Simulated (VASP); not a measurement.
Runs of VASP 6.6.1 on HfMoC2. The structure is that of space group P4/mmm (No. 123), or close to it. The cells are those of the table. 

```tsv
level	cell	k mesh	cutoff (eV)	smearing	grid for exact exchange (PRECFOCK)	share of exact exchange	screening parameter	gap on the mesh (eV)	pressure (GPa)
HSE06	a = 3.191, b = 3.191, c = 4.485 Å, 4 atoms	5 × 5 × 4	520	fermi-dirac 0.05 eV	Normal	0.25	0.2079 1/Å	none	-8.3
PBEsol	a = 3.191, b = 3.191, c = 4.665 Å, 4 atoms	8 × 8 × 6	600	fermi-dirac 0.05 eV	-	-	-	none	(b)
HSE06	a = 3.156, b = 3.156, c = 4.488 Å, 4 atoms	6 × 6 × 4	520	fermi-dirac 0.05 eV	Normal	0.25	0.2079 1/Å	none	(a)
PBEsol	a = 3.191, b = 3.191, c = 4.575 Å, 4 atoms	8 × 8 × 6	600	fermi-dirac 0.05 eV	-	-	-	none	-13.7
RPBE	a = 3.191, b = 3.191, c = 4.485 Å, 4 atoms	8 × 8 × 6	600	gaussian 0.02 eV	-	-	-	none	2.6
PBE	a = 3.191, b = 3.191, c = 4.485 Å, 4 atoms	5 × 5 × 4	600	fermi-dirac 0.05 eV	-	-	-	none	-1.2
PBE0	a = 3.159, b = 3.159, c = 4.480 Å, 4 atoms	6 × 6 × 4	520	fermi-dirac 0.05 eV	Normal	0.25	-	none	-1.7
PBE0	a = 3.191, b = 3.191, c = 4.485 Å, 4 atoms	5 × 5 × 4	520	fermi-dirac 0.05 eV	Normal	0.25	-	none	-8.6
```

Alike in all rows: task single point; potentials or basis VASP PAW PBE potentials, release 64 (Hf_pv, Mo_sv, C); no spin polarisation.

Task: Fill in the values left out.

Result: (a) -1.5; (b) -17.6.

Caveats: some runs use coarse meshes; spin-orbit coupling is left out, which moves the levels of the heavy elements; the PAW data sets were made with another functional, which shifts forces and pressure a little (at least some runs); the stress differs along the axes, from -29 to -12 GPa (at least some runs); the stress differs along the axes, from -22 to -10 GPa (at least some runs); the stress differs along the axes, from -1 to 4 GPa (at least some runs).

A k mesh can miss the band edges, and the runs leave out spin-orbit coupling on Hf, Mo.

A gap of «none» marks levels without a gap at the run's occupations.

Wall time of the runs with 4 atoms in the input: PBE single point, 23 s on one MPI rank; RPBE single point, 95 s on one MPI rank; PBEsol single point (2 runs), 2.1 to 2.3 min each on one MPI rank; HSE06 single point (2 runs), 19 to 66 min each on 1 to 4 MPI ranks; PBE0 single point (2 runs), 17 to 90 min each on 1 to 4 MPI ranks. They ran on various AMD EPYC and Intel Xeon processors. Launch command of the longest: `mpirun -np 1 vasp_std > vasp.out`. The times give a sense of scale, and aren't a controlled comparison. The hosts were shared, so the times are rough.
